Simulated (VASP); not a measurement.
Set up this calculation in VASP 6.6.1, as the native input.

```
Task                   : single point
Functional             : LDA
Potentials or basis    : VASP PAW LDA potentials, release 64 (La, P)
Cutoff                 : 500 eV
k mesh                 : 14 × 14 × 14
Occupations            : gaussian, width 0.1 eV
Spin                   : no spin polarisation
Dipole correction      : no
Further INCAR settings : ALGO = Normal; EDIFF = 1e-06; NBANDS = 15
```

The structure of LaP lies in POSCAR:

```
LaP
1.0
    0.0000000000      2.9694198622      2.9694198622
    2.9694198622      0.0000000000      2.9694198622
    2.9694198622      2.9694198622      0.0000000000
La P
1 1
Direct
    0.0000000000      0.0000000000      0.0000000000
    0.5000000000      0.5000000000      0.5000000000
```

The input as run:

INCAR

```
PREC = Accurate ; ENCUT = 500
EDIFF = 1E-6 ; ISMEAR = 0
SIGMA = 0.1 ; LREAL = F
LASPH = T ; NELM = 200
ALGO = Normal ; ISIF = 2
LWAVE = F ; LCHARG = T
LELF = T ; LVHAR = T
NBANDS = 15 ; GGA_COMPAT = F
LMAXMIX = 6
```

KPOINTS

```
regular mesh
0
Gamma
  14 14 14
```

Potentials or basis: VASP PAW LDA potentials, release 64 (La, P).

Command:

```sh
$ cat potpaw_LDA.64/La/POTCAR potpaw_LDA.64/P/POTCAR > POTCAR
$ mpirun -np 1 vasp_std > vasp.out
```

It gave:

- Pressure: 0.0 GPa
- Band gap on the k mesh: zero (bands 8 and 9 overlap by 0.19 eV)

Caveat: semilocal functionals underestimate gaps, and a narrow one can read as zero; spin-orbit coupling is left out, which moves the levels of the heavy elements.

Run time: 67 s on 1 thread of Intel Xeon 8481C, with other jobs on the host, peak memory 0.23 GiB.
